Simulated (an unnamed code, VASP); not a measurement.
C: VASP beside the unnamed code

```xyz
8
Lattice="-2.3927 2.3927 2.4655 2.3927 -2.3927 2.4655 2.3927 2.3927 -2.4655" Properties=species:S:1:pos:R:3 pbc="T T T"
C    -0.7787    0.7787    0.8024
C     1.6140    1.6140    1.6631
C     0.7787   -0.7787    0.8024
C     0.7787    0.7787   -0.8024
C     1.6140   -1.6140    1.6631
C     0.7787    0.7787    0.8024
C    -1.6140    1.6140    1.6631
C     1.6140    1.6140   -1.6631
```

Change from the starting cell: strain -0.015 along x and y, +0.015 along z, atoms carried along.

Alike in both runs: task single point; functional r2SCAN; k mesh 8 × 8 × 8; occupations gaussian, width 0.05 eV; no spin polarisation.

|  | VASP | unnamed code |
| --- | --- | --- |
| version | VASP 6.6.1 | unnamed code |
| potentials or method | VASP PAW PBE potentials, release 64 (C) | scalar-relativistic, plane waves, PAW |
| plane-wave cutoff (eV) | 520 | 500 |
| valence electrons in the cell | 32 | 32 |

```csv
,VASP,unnamed code,unnamed code less VASP
gap on the k mesh at the Fermi level (eV),2.82,2.84,+0.018
least direct gap on the mesh (eV),3.45,3.48,+0.030
pressure (GPa),6.4,5.5,-0.91
"traceless stress, the component that is largest in VASP (GPa)",-11.64,-11.49,+0.147
rms of the force components (eV/Å),0.362,0.349,-0.0136
```

VASP's potentials were made for PBE, not for r2SCAN. Atom by atom the forces differ by 0.029 eV/Å (rms over components).

How long it took:

- unnamed code: 4.6 s of wall time on 2 threads of an Arm Neoverse V2, started by `dft run input.yaml --threads 2 --pin off --max-ram 5120MiB --backend cpu --events-out ev --progress --plain --runs-dir out`.

Each run was timed once on a shared host, so it is rough. A time includes anything else that the run computed. The unnamed code was a development build. These times show the scale of the cost.
